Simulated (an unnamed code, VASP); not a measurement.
## Pb2F5 in VASP and in the unnamed code

```
CELL_PARAMETERS angstrom
4.24274 0.00000 0.00000
0.00000 4.24274 0.00000
0.00000 0.00000 27.00029
ATOMIC_POSITIONS crystal
F 0.50000 0.00000 0.29444
F 0.00000 0.50000 0.29444
F 0.00000 0.50000 0.38960
F 0.50000 0.00000 0.38960
F 0.50000 0.00000 0.50000
F 0.00000 0.50000 0.50000
F 0.00000 0.50000 0.61040
F 0.50000 0.00000 0.61040
F 0.50000 0.00000 0.70556
F 0.00000 0.50000 0.70556
Pb 0.50000 0.50000 0.32805
Pb 0.00000 0.00000 0.44426
Pb 0.50000 0.50000 0.55574
Pb 0.00000 0.00000 0.67195
```

Alike in both runs: functional PBE; k mesh 6 × 6 × 1; occupations gaussian, width 0.05 eV; no spin polarisation.

The unnamed code relaxed the structure, and its values are those at the end. VASP's run is a single point on that final structure, the one shown.

```csv
,VASP,unnamed code
version,VASP 6.6.1,unnamed code
potentials or method,"VASP PAW PBE potentials, release 64 (F, Pb_d)","scalar-relativistic, plane waves, PAW"
plane-wave cutoff (eV),520,420
valence electrons in the cell,126,126
```

```tsv
	VASP	unnamed code	unnamed code less VASP
gap on the k mesh at the Fermi level (eV)	none	none	-
rms of the force components (eV/Å)	0.004	0.000	-0.0040
work function, face that differs most (eV)	8.24	8.22	-0.021
```

A gap of «none» marks a metal or a gap that the smearing closes. The unnamed code's warnings: xc potential rough in thin density.

Spin-orbit coupling is off throughout.

Run times:

- unnamed code: 163 s of wall time on 2 threads of an Arm Neoverse V1, started by `dft run input.yaml --threads 2 --pin off --max-ram 5632MiB --backend cpu --events-out ev --progress --plain --runs-dir out`.

Each time is that of a single run on a host shared with other jobs, which can slow it. The unnamed code's time covers its whole relaxation, of 6 steps. The unnamed code was a development build. These times show the scale of the cost.
